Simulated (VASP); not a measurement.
SnIr3: relaxation of cell and atoms with PBE

The system is SnIr3.

```
Sn Ir
1.0
    -2.64417    2.64417    2.64417
     2.64417   -2.64417    2.64417
     2.64417    2.64417   -2.64417
Sn Ir
1 3
Direct
  0.00000 0.00000 0.00000
  0.00000 0.50000 0.50000
  0.50000 0.00000 0.50000
  0.50000 0.50000 0.00000
```

The cell was generated, and may not be a known phase.

- Program: VASP 6.6.1
- Task: relaxation of cell and atoms
- Functional: PBE
- Potentials or basis: VASP PAW PBE potentials, release 64 (Sn_d, Ir)
- Cutoff: 500 eV
- k mesh: 6 × 6 × 6
- Occupations: gaussian, width 0.1 eV
- Spin: no spin polarisation
- Dipole correction: no
- Further INCAR settings: ALGO = Normal; EDIFF = 1e-07; IBRION = 2; EDIFFG = -0.04; NSW = 90; ISIF = 3

The relaxed volume is 18.58 Å³/atom, the relaxed cell is a = 4.587 Å, b = 4.587 Å, c = 4.587 Å, α = 109.47°, β = 109.47°, γ = 109.47° and the space group after relaxing (to 0.1 Å) is Im-3m (No. 229). The energy gained by relaxing is 0.3 meV/atom. The ionic steps are 3, the pressure after relaxing is 0.0 GPa and the band gap on the k mesh is zero (an odd number of electrons rules out a gap without spin polarisation).

Step by step:
```
step  energy change (eV)  largest force (eV/Å)  pressure (GPa)  volume (Å³)
   1              0.0000                0.0000            0.93        73.95
   2              0.0036                0.0000           -1.87        75.10
   3             -0.0011                0.0000            0.00        74.32
```

Final structure:
```
Sn Ir
1.0
    -2.64858    2.64858    2.64858
     2.64858   -2.64858    2.64858
     2.64858    2.64858   -2.64858
Sn Ir
1 3
Direct
  0.00000 0.00000 0.00000
  0.00000 0.50000 0.50000
  0.50000 0.00000 0.50000
  0.50000 0.50000 0.00000
```

Levels at points of the mesh, in eV from the Fermi level:
```
           k point  band 16  band 17  band 18  band 19  band 20  band 21  band 22  band 23  band 24
(0.00, 0.00, 0.00)    -0.71    -0.71     0.52     0.52     0.52     0.54     0.54     0.54     3.02
(0.50, 0.00, 0.00)    -2.24    -1.82    -1.71    -1.28    -0.69    -0.11     0.19     1.08     2.11
(0.50, 0.50, 0.50)    -1.20    -1.20    -1.16    -1.16    -1.16     0.53     0.53     0.53     3.22
```

Run time: 76 s on 1 thread of Intel Xeon 8481C, on a shared host, peak memory 0.22 GiB.

Caveat: spin-orbit coupling is left out, which moves the levels of the heavy elements.
